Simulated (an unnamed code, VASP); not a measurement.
# MgGeSb2 in VASP and in the unnamed code

File POSCAR:

```
MgGeSb2
1.0
    4.3880972175      0.0000000000      0.0000000000
    0.0000000000      4.3880972175      0.0000000000
    0.0000000000      0.0000000000     12.8740711942
Mg Sb Ge
2 4 2
Direct
    0.5000000000      0.0000000000      0.8713098534
    0.0000000000      0.5000000000      0.1286901466
    0.5000000000      0.5000000000      0.0000000000
    0.0000000000      0.0000000000      0.2637512166
    0.5000000000      0.5000000000      0.5000000000
    0.0000000000      0.0000000000      0.7362487834
    0.5000000000      0.0000000000      0.3801310925
    0.0000000000      0.5000000000      0.6198689075
```

The input INCAR.step1:

```
SYSTEM = MgGeSb2
PREC = Accurate ; ENCUT = 520
ISMEAR = -1 ; SIGMA = 0.02
LREAL = .False. ; LASPH = .True.
NELM = 60 ; NBANDS = 36
GGA = PE ; ALGO = Normal
EDIFF = 1E-4 ; LWAVE = .True.
LCHARG = .False.
```

The input INCAR.step2:

```
SYSTEM = MgGeSb2
PREC = Accurate ; ENCUT = 520
EDIFF = 1E-7 ; ISMEAR = -1
SIGMA = 0.02 ; LREAL = .False.
LASPH = .True. ; NELM = 60
ALGO = Normal ; ISIF = 2
LWAVE = .False. ; LCHARG = .False.
METAGGA = R2SCAN ; LMIXTAU = .True.
NBANDS = 36 ; ISTART = 1
```

File KPOINTS:

```
regular mesh
0
Gamma
  6 6 2
  0 0 0
```

Input for the unnamed code:

```yaml
crystal:
  lattice:
    - [4.3880972175, 0.0, 0.0]
    - [0.0, 4.3880972175, 0.0]
    - [0.0, 0.0, 12.8740711942]
  atoms:
    - { symbol: Mg, position: [0.5, 0.0, 0.8713098534] }
    - { symbol: Sb, position: [0.5, 0.5, 0.0] }
    - { symbol: Mg, position: [0.0, 0.5, 0.1286901466] }
    - { symbol: Sb, position: [0.0, 0.0, 0.2637512166] }
    - { symbol: Ge, position: [0.5, 0.0, 0.3801310925] }
    - { symbol: Sb, position: [0.5, 0.5, 0.5] }
    - { symbol: Ge, position: [0.0, 0.5, 0.6198689075] }
    - { symbol: Sb, position: [0.0, 0.0, 0.7362487834] }
kpoints:
  mp_grid: { grid: [6, 6, 2] }
hamiltonian:
  xc: r2scan
scf:
  occupations: { method: fermi_dirac, width: 0.02 }
  n_extra_bands: 6
output:
  forces: true
  stress: true
  eigenvalues: true
```

Alike in both runs: task single point; functional r2SCAN; k mesh 6 × 6 × 2; occupations fermi-dirac, width 0.02 eV; no spin polarisation.

|  | VASP | unnamed code |
| --- | --- | --- |
| version | VASP 6.6.1 | unnamed code |
| potentials or method | VASP PAW PBE potentials, release 64 (Mg, Sb, Ge_d) | plane waves, PAW |
| plane-wave cutoff (eV) | 520 | 500 |
| valence electrons in the cell | 52 | 108 |

The unnamed code gave:

| Property | Result |
| --- | --- |
| pressure (GPa) | 1.4 |
| rms of the force components (eV/Å) | 0.014 |

Question: What did VASP give for the same quantities?

Answer: Pressure (GPa): 1.4; rms of the force components (eV/Å): 0.024.

VASP's potentials were made for PBE, not for r2SCAN. With one functional, cell and mesh, what is left measures potentials, basis and numerics. VASP's potentials hold 52 valence electrons a cell and the unnamed code's 108, so a difference there can come from the potentials and not from the codes.

Spin-orbit coupling is off throughout.

Cost of the runs:

- unnamed code: 25 s of wall time on 2 threads of an Arm Neoverse V2, started by `dft run input.yaml --threads 2 --pin off --max-ram 3686MiB --backend cpu --events-out ev --progress --plain --runs-dir out`.

Each time is that of a single run on a host shared with other jobs, which can slow it. A run may also have computed things that aren't shown. The unnamed code was a development build.
